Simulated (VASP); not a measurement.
# HoNbSe3 (P4/mmm) in VASP: notebook

HoNbSe3 is run at these levels: PBE; tasks: single point, relaxation of cell and atoms.

All numbers are computed with VASP 6.6.1; they aren't measurements. Logs are shortened: lines on timing, memory, paths and dates and some standing lists are left out, and cuts for length are marked.

### 1 The cell of the first run

Symmetry: P4/mmm, No. 123, tetragonal system. The conventional cell has a = 4.097 Å, b = 4.097 Å, c = 8.512 Å, α = 90.00°, β = 90.00°, γ = 90.00°. Within 3.8 Å of Ho (site symmetry 4/mmm) lie 4 Nb at 2.90 Å and 8 Se at 3.47 Å. Within 2.5 Å of Nb (site symmetry 4/mmm) lie 2 Se at 1.91 Å. Se (site symmetry 4mm) has 1 Nb at 1.91 Å and 1 Se at 2.35 Å within 2.5 Å. Se (site symmetry 4/mmm) has 2 Se at 2.35 Å within 3.1 Å.

The cell was generated, and may not be a known phase.

### 2 Single point, PBE

The input, INCAR:

```
  ALGO = Normal
  EDIFF = 1E-6
  ENCUT = 500
  GGA = PE
  GGA_COMPAT = F
  ISIF = 2
  ISMEAR = 0
  LASPH = T
  LCHARG = T
  LELF = T
  LMAXMIX = 6
  LREAL = F
  LVHAR = T
  LWAVE = F
  NBANDS = 28
  NELM = 200
  PREC = Accurate
  SIGMA = 0.1
```

The input, KPOINTS:

```
k-points
0
Gamma
  4 4 2
```

The input, POSCAR:

```
HoNbSe3
1.0
    4.0972825700      0.0000000000      0.0000000000
    0.0000000000      4.0972825700      0.0000000000
    0.0000000000      0.0000000000      8.5117680600
Ho Nb Se
1 1 3
Direct
    0.0000000000      0.0000000000      0.0000000000
    0.5000000000      0.5000000000      0.0000000000
    0.5000000000      0.5000000000      0.7756828700
    0.5000000000      0.5000000000      0.2243171300
    0.5000000000      0.5000000000      0.5000000000
```

Potentials or basis: VASP PAW PBE potentials, release 64 (Ho_3, Nb_sv, Se), 4f in core.

The run is started by

```bash
$ cat potpaw_PBE.64/Ho_3/POTCAR potpaw_PBE.64/Nb_sv/POTCAR potpaw_PBE.64/Se/POTCAR > POTCAR
$ mpirun -np 1 vasp_std > vasp.out
```

OUTCAR:

```text
EDIFF = 1E-6
   ENCUT = 500
   GGA = PE
   ISIF = 2
   ISMEAR = 0
   LASPH = T
   LREAL = F
   NELM = 200
   PREC = Accurate

 ion  position               nearest neighbor table
   1  0.000  0.000  0.000-   2 2.90   2 2.90   2 2.90   2 2.90
   2  0.500  0.500  0.000-   3 1.91   4 1.91   1 2.90   1 2.90   1 2.90   1 2.90
   3  0.500  0.500  0.776-   2 1.91   5 2.35
   4  0.500  0.500  0.224-   2 1.91   5 2.35
   5  0.500  0.500  0.500-   3 2.35   4 2.35

  LATTYP: Found a simple tetragonal cell.
 ALAT       =     4.0972825700
 C/A-ratio  =     2.0774178775

  Lattice vectors:

 A1 = (   4.0972825700,   0.0000000000,   0.0000000000)
 A2 = (   0.0000000000,   4.0972825700,   0.0000000000)
 A3 = (   0.0000000000,   0.0000000000,   8.5117680600)

Analysis of symmetry for initial positions (statically):
=====================================================================
 Subroutine PRICEL returns:
 Original cell was already a primitive cell.

 Routine SETGRP: Setting up the symmetry group for a
 simple tetragonal supercell.

 Subroutine GETGRP returns: Found 16 space group operations
 (whereof 16 operations were pure point group operations)
 out of a pool of 16 trial point group operations.

The static configuration has the point symmetry D_4h.

Analysis of symmetry for dynamics (positions and initial velocities):
=====================================================================
 Subroutine PRICEL returns:
 Original cell was already a primitive cell.

 Routine SETGRP: Setting up the symmetry group for a
 simple tetragonal supercell.

 Subroutine GETGRP returns: Found 16 space group operations
 (whereof 16 operations were pure point group operations)
 out of a pool of 16 trial point group operations.

The dynamic configuration has the point symmetry D_4h.

 Subroutine INISYM returns: Found 16 space group operations
 (whereof 16 operations are pure point group operations),
 and found     1 'primitive' translations

----------------------------------------------------------------------------------------

                                     Primitive cell

  volume of cell :     142.8932

  direct lattice vectors                    reciprocal lattice vectors
     4.097282570  0.000000000  0.000000000     0.244064202  0.000000000  0.000000000
     0.000000000  4.097282570  0.000000000     0.000000000  0.244064202  0.000000000
     0.000000000  0.000000000  8.511768060     0.000000000  0.000000000  0.117484404

  length of vectors
     4.097282570  4.097282570  8.511768060     0.244064202  0.244064202  0.117484404

  position of ions in fractional coordinates (direct lattice)
     0.000000000  0.000000000  0.000000000
     0.500000000  0.500000000  0.000000000
     0.500000000  0.500000000  0.775682870
     0.500000000  0.500000000  0.224317130
     0.500000000  0.500000000  0.500000000

  ion indices of the primitive-cell ions
   primitive index   ion index
                 1           1
                 2           2
                 3           3
                 4           4
                 5           5

----------------------------------------------------------------------------------------

 KPOINTS: k-points

Automatic generation of k-mesh.
 Grid dimensions read from file:
 generate k-points for:    4    4    2

 Generating k-lattice:

  Cartesian coordinates                     Fractional coordinates (reciprocal lattice)
     0.061016050  0.000000000  0.000000000     0.250000000  0.000000000  0.000000000
     0.000000000  0.061016050  0.000000000     0.000000000  0.250000000  0.000000000
     0.000000000  0.000000000  0.058742202     0.000000000  0.000000000  0.500000000

  Length of vectors
     0.061016050  0.061016050  0.058742202

  Shift w.r.t. Gamma in fractional coordinates (k-lattice)
     0.000000000  0.000000000  0.000000000

 Subroutine IBZKPT returns following result:
 ===========================================

 Found     12 irreducible k-points:

 Following reciprocal coordinates:
            Coordinates               Weight
  0.000000  0.000000  0.000000      1.000000
  0.250000  0.000000  0.000000      4.000000
  0.500000  0.000000  0.000000      2.000000
  0.250000  0.250000  0.000000      4.000000
  0.500000  0.250000  0.000000      4.000000
  0.500000  0.500000  0.000000      1.000000
  0.000000  0.000000  0.500000      1.000000
  0.250000  0.000000  0.500000      4.000000
  0.500000  0.000000  0.500000      2.000000
  0.250000  0.250000  0.500000      4.000000
  0.500000  0.250000  0.500000      4.000000
  0.500000  0.500000  0.500000      1.000000
   k-points           NKPTS =     12   k-points in BZ     NKDIM =     12   number of bands    NBANDS=     28
   number of dos      NEDOS =    301   number of ions     NIONS =      5
   total plane-waves  NPLWV =  57600
   dimension x,y,z NGX =    30 NGY =   30 NGZ =   64
   dimension x,y,z NGXF=    60 NGYF=   60 NGZF=  128
   ions per type =               1   1   3
   NGX,Y,Z   is equivalent  to a cutoff of  12.17, 12.17, 12.50 a.u.
   NGXF,Y,Z  is equivalent  to a cutoff of  24.34, 24.34, 25.00 a.u.
 SYSTEM =  unknown system
   PREC   = accura    normal or accurate (medium, high low for compatibility)
   ISTART =      0    job   : 0-new  1-cont  2-samecut
   ICHARG =      2    charge: 1-file 2-atom 10-const
   ISPIN  =      1    spin polarized calculation?
   LNONCOLLINEAR =      F non collinear calculations
   LSORBIT =      F    spin-orbit coupling
   LASPH  =      T    aspherical Exc in radial PAW
   ENCUT  =  500.0 eV  36.75 Ry    6.06 a.u.   7.47  7.47 15.52*2*pi/ulx,y,z
   NELM   =    200;   NELMIN=  2; NELMDL= -5     # of ELM steps
   EDIFF  = 0.1E-05   stopping-criterion for ELM
   LREAL  =      F    real-space projection
   EDIFFG = 0.1E-04   stopping-criterion for IOM
   NSW    =      0    number of steps for IOM
   IBRION =     -1    ionic relax: 0-MD 1-quasi-New 2-CG
   NFREE  =      0    steps in history (QN), initial steepest desc. (CG)
   ISIF   =      2    stress and relaxation
   ISYM   =      2    0-nonsym 1-usesym 2-fastsym
   POTIM  = 0.5000    time-step for ionic-motion
   TEBEG  =    0.0;   TEEND  =   0.0 temperature during run
   PSTRESS=    0.0 pullay stress
   NELECT =      40.0000    total number of electrons
   NUPDOWN=      -1.0000    fix difference up-down
   EMIN   =  10.00;   EMAX   =-10.00  energy-range for DOS
   EFERMI =   0.00;   METHOD = LEGACY
   ISMEAR =     0;   SIGMA  =   0.10  broadening in eV -4-tet -1-fermi 0-gaus
   EFERMI_NEDOS =   21; number of points for ismear=-14 and -15
   IALGO  =     38    algorithm
   IMIX   =      4    mixing-type and parameters
     AMIX     =   0.40;   BMIX     =  1.00
     AMIX_MAG =   1.60;   BMIX_MAG =  1.00
  volume/ion in A,a.u.               =      28.58       192.86
  Fermi-wavevector in a.u.,A,eV,Ry     =   1.070921  2.023748 15.604152  1.146873
  Thomas-Fermi vector in A             =   2.206646
   LORBIT       =      0    0 simple, 1 ext, 2 COOP (PROOUT), +10 PAW based schemes
   GGA     = PE    functional components
   LHFCALC =     F    Hartree Fock is set to
   AEXX    =    0.0000 exact exchange contribution
   IVDW    =     0    specifies the selected vdW correction
   LEPSILON=     F    determine dielectric tensor
   LRPA    =     F    only Hartree local field effects (RPA)
 non-spin polarized calculation
 Gauss-broadening in eV      SIGMA  =   0.10
  energy-cutoff  :      500.00
  volume of cell :      142.89
 maximum number of plane-waves:      3671
 NGX is ok and might be reduce to    30
   NGX = 15   NGY = 15   NGZ = 31

 number of electron      40.0000005 magnetization

 Free energy of the ion-electron system (eV)
  ---------------------------------------------------
  ext. energy  EPLUGINS =         0.00000000
  ---------------------------------------------------
  free energy    TOTEN  =       -17.06405212 eV

  energy without entropy =      -17.03882275  energy(sigma->0) =      -17.05143743

 E-fermi :   3.5676     XC(G=0):  -8.7142

 val. band max:        3.4894566626   @ k =   0.0000   0.0000   0.0000
 cond. band min:       3.5714627375   @ k =   0.0000   0.0000   0.5000
 fundamental gap:      0.0820060749
 Fermi energy:         3.5675816868

 k-point     1 :       0.0000    0.0000    0.0000
  band No.  band energies     occupation
      1     -51.0682      2.00000
      2     -29.2458      2.00000
      3     -26.9612      2.00000
      4     -26.9612      2.00000
      5     -21.2928      2.00000
      6     -20.7716      2.00000
[... 20 lines left out ...]
     27       6.9586      0.00000
     28       8.2146      0.00000

 k-point     2 :       0.2500    0.0000    0.0000
  band No.  band energies     occupation
      1     -51.0686      2.00000
      2     -29.2436      2.00000
      3     -26.9571      2.00000
      4     -26.9455      2.00000
      5     -21.2923      2.00000
      6     -20.8466      2.00000
[... 20 lines left out ...]
     27       7.9262      0.00000
     28       8.4812      0.00000

 k-point     3 :       0.5000    0.0000    0.0000
  band No.  band energies     occupation
      1     -51.0691      2.00000
      2     -29.2414      2.00000
      3     -26.9528      2.00000
      4     -26.9296      2.00000
      5     -21.2918      2.00000
      6     -20.9205      2.00000
[... 20 lines left out ...]
     27       6.2065      0.00000
     28       6.4233      0.00000

 k-point     4 :       0.2500    0.2500    0.0000
  band No.  band energies     occupation
      1     -51.0681      2.00000
      2     -29.2418      2.00000
      3     -26.9834      2.00000
      4     -26.9417      2.00000
      5     -21.2897      2.00000
      6     -20.8822      2.00000
[... 206 lines left out ...]
     27       6.6480      0.00000
     28       6.7515      0.00000

 k-point    11 :       0.5000    0.2500    0.5000
  band No.  band energies     occupation
      1     -51.0676      2.00000
      2     -29.2400      2.00000
      3     -26.9798      2.00000
      4     -26.9684      2.00000
      5     -21.2872      2.00000
      6     -20.8614      2.00000
[... 20 lines left out ...]
     27       6.4159      0.00000
     28       6.7591      0.00000

 k-point    12 :       0.5000    0.5000    0.5000
  band No.  band energies     occupation
      1     -51.0661      2.00000
      2     -29.2386      2.00000
      3     -27.0065      2.00000
      4     -27.0065      2.00000
      5     -21.2825      2.00000
      6     -20.8028      2.00000
[... 20 lines left out ...]
     27       6.9371      0.00000
     28       6.9719      0.00000

------------------------ aborting loop because EDIFF is reached ----------------------------------------

  FORCE on cell =-STRESS in cart. coord.  units (eV):
  Direction    XX          YY          ZZ          XY          YZ          ZX
  --------------------------------------------------------------------------------------
  -------------------------------------------------------------------------------------
  Total        3.1052205      3.1052205     78.9268538      0.0000000      0.0000000     -0.0000000
  in kB       34.8170051     34.8170051    884.9602427      0.0000000      0.0000000     -0.0000000
  external PRESSURE =     318.1980843 kB  Pullay stress =       0.0000000 kB

 VOLUME and BASIS-vectors are now :
 -----------------------------------------------------------------------------
  energy-cutoff  :      500.00
  volume of cell :      142.89
      direct lattice vectors                 reciprocal lattice vectors
     4.097282570  0.000000000  0.000000000     0.244064202  0.000000000  0.000000000
     0.000000000  4.097282570  0.000000000     0.000000000  0.244064202  0.000000000
     0.000000000  0.000000000  8.511768060     0.000000000  0.000000000  0.117484404

 POSITION                                       TOTAL-FORCE (eV/Angst)
 -----------------------------------------------------------------------------------
      0.00000      0.00000      0.00000         0.000000      0.000000      0.000000
      2.04864      2.04864      0.00000         0.000000      0.000000      0.000000
      2.04864      2.04864      6.60243         0.000000     -0.000000    -17.124635
      2.04864      2.04864      1.90934         0.000000      0.000000     17.124635
      2.04864      2.04864      4.25588         0.000000      0.000000      0.000000
 -----------------------------------------------------------------------------------
    total drift:                                0.000000      0.000000      0.000000

  FREE ENERGIE OF THE ION-ELECTRON SYSTEM (eV)
  ---------------------------------------------------
  free  energy   TOTEN  =       -17.0640521165 eV

  energy  without entropy=      -17.0388227515  energy(sigma->0) =      -17.05143743
```

Wall time 70 s (1 thread of Intel Xeon Platinum 8488C (Sapphire Rapids), shared host); peak memory 0.24 GiB.

What came out:

| Quantity | Value |
| --- | --- |
| Free energy | -17.0641 eV |
| Pressure | 31.8 GPa |
| Largest force | 17.125 eV/Å |
| Band gap on the k mesh | zero (bands 20 and 21 overlap by 0.72 eV) |

Forces in eV/Å, atoms in the order of the input:
```
Ho    0.000   0.000   0.000
Nb    0.000   0.000   0.000
Se    0.000   0.000 -17.125
Se    0.000   0.000  17.125
Se    0.000   0.000   0.000
```

Stress tensor (GPa, compression positive):
```
 3.48  0.00  0.00
 0.00  3.48  0.00
 0.00  0.00 88.50
```

Levels at points of the mesh, in eV from the Fermi level:
```csv
k point,band 16,band 17,band 18,band 19,band 20,band 21,band 22,band 23,band 24,band 25
"(0.00, 0.00, 0.00)",-3.24,-3.24,-2.99,-1.81,-0.08,-0.08,1.13,2.31,2.31,2.91
"(0.50, 0.00, 0.00)",-3.18,-2.02,-1.43,-0.11,0.40,0.58,1.23,1.24,1.31,2.00
"(0.50, 0.50, 0.00)",-3.66,-1.81,-1.43,-1.33,-1.33,1.23,1.39,1.40,1.40,3.36
"(0.00, 0.00, 0.50)",-2.80,-2.80,-1.81,-1.01,-1.01,0.00,1.14,2.65,2.66,3.26
"(0.50, 0.00, 0.50)",-2.32,-1.69,-0.81,-0.35,0.08,0.40,0.85,2.00,2.13,2.37
"(0.50, 0.50, 0.50)",-2.14,-2.14,-1.80,-1.77,0.58,1.31,1.39,2.74,2.78,2.78
```

Caveat: the k points lie up to 0.38 Å⁻¹ apart, too coarse for converged energies and pressures of a metal; spin-orbit coupling is left out, which moves the levels of the heavy elements; the 4f electrons are frozen in the core, so they carry no moment and show no levels; the run has no spin polarisation; forces of over 1 eV/Å act on the atoms, so gaps and moduli don't describe the material at rest. With open d or f shells a metallic result of PBE can be an artefact of self-interaction; +U or a hybrid may open a gap.

### 3 Single point, PBE

This run uses another cell than the first one, of 33.87 Å³/atom.

The input, INCAR:

```
SYSTEM = HoNbSe3
PREC = Accurate
ENCUT = 500
EDIFF = 1E-6
ISMEAR = 0
SIGMA = 0.1
LREAL = .False.
LASPH = .True.
NELM = 200
ALGO = Normal
ISIF = 2
LWAVE = .False.
LCHARG = .False.
GGA = PE
NBANDS = 28
GGA_COMPAT = .False.
LMAXMIX = 6
```

The input, KPOINTS:

```
Automatic mesh
0
Gamma
  4 4 2
  0 0 0
```

The input, POSCAR:

```
HoNbSe3
1.0
    4.1691502238      0.0000000000      0.0000000000
    0.0000000000      4.1691502238      0.0000000000
    0.0000000000      0.0000000000      9.7425112854
Ho Nb Se
1 1 3
Direct
    0.0000000000      0.0000000000      0.0000000000
    0.5000000000      0.5000000000      0.0000000000
    0.5000000000      0.5000000000      0.7551025334
    0.5000000000      0.5000000000      0.2448974666
    0.5000000000      0.5000000000      0.5000000000
```

Potentials or basis: VASP PAW PBE potentials, release 64 (Ho_3, Nb_sv, Se), 4f in core.

The run is started by

```bash
$ cat potpaw_PBE.64/Ho_3/POTCAR potpaw_PBE.64/Nb_sv/POTCAR potpaw_PBE.64/Se/POTCAR > POTCAR
$ mpirun -np 1 vasp_std > vasp.out
```

Wall time 83 s (1 thread of Intel Xeon Platinum 8488C (Sapphire Rapids), shared host); peak memory 0.26 GiB.

It converged, with:

| Property | Result |
| --- | --- |
| Free energy | -24.4326 eV |
| Pressure | 0.1 GPa |
| Largest force | 0.048 eV/Å |
| Band gap on the k mesh | zero (bands 20 and 21 overlap by 0.95 eV) |

Forces on the atoms (eV/Å):
```
Ho   0.000  0.000  0.000
Nb   0.000  0.000  0.000
Se   0.000  0.000  0.048
Se   0.000  0.000 -0.048
Se   0.000  0.000  0.000
```

Stress tensor (GPa, compression positive):
```
0.05 0.00 0.00
0.00 0.05 0.00
0.00 0.00 0.15
```

Levels at points of the mesh, in eV from the Fermi level:
| k point | band 17 | band 18 | band 19 | band 20 | band 21 | band 22 | band 23 | band 24 |
| --- | --- | --- | --- | --- | --- | --- | --- | --- |
| (0.00, 0.00, 0.00) | -2.04 | -2.04 | -1.49 | 0.17 | 0.17 | 1.41 | 1.41 | 1.72 |
| (0.50, 0.00, 0.00) | -1.67 | -1.03 | 0.18 | 0.36 | 0.48 | 0.95 | 1.34 | 1.40 |
| (0.50, 0.50, 0.00) | -1.48 | -1.10 | -0.97 | -0.97 | 0.61 | 0.61 | 1.39 | 1.79 |
| (0.00, 0.00, 0.50) | -1.51 | -1.49 | -1.49 | -0.59 | -0.59 | 1.14 | 1.78 | 2.00 |
| (0.50, 0.00, 0.50) | -1.44 | -1.03 | -0.35 | -0.08 | 0.48 | 0.97 | 1.58 | 1.82 |
| (0.50, 0.50, 0.50) | -1.63 | -1.48 | -1.10 | -1.09 | 1.34 | 1.34 | 1.38 | 1.39 |

Caveat: the k points lie up to 0.38 Å⁻¹ apart, too coarse for converged energies and pressures of a metal; spin-orbit coupling is left out, which moves the levels of the heavy elements; the 4f electrons are frozen in the core, so they carry no moment and show no levels; the run has no spin polarisation. Spin polarisation is off, so any magnetic state and its effect on volume and gap are missing.

[end of part 1 of 2]

The gap in the log of VASP goes by the Fermi energy; the results here count the filled bands.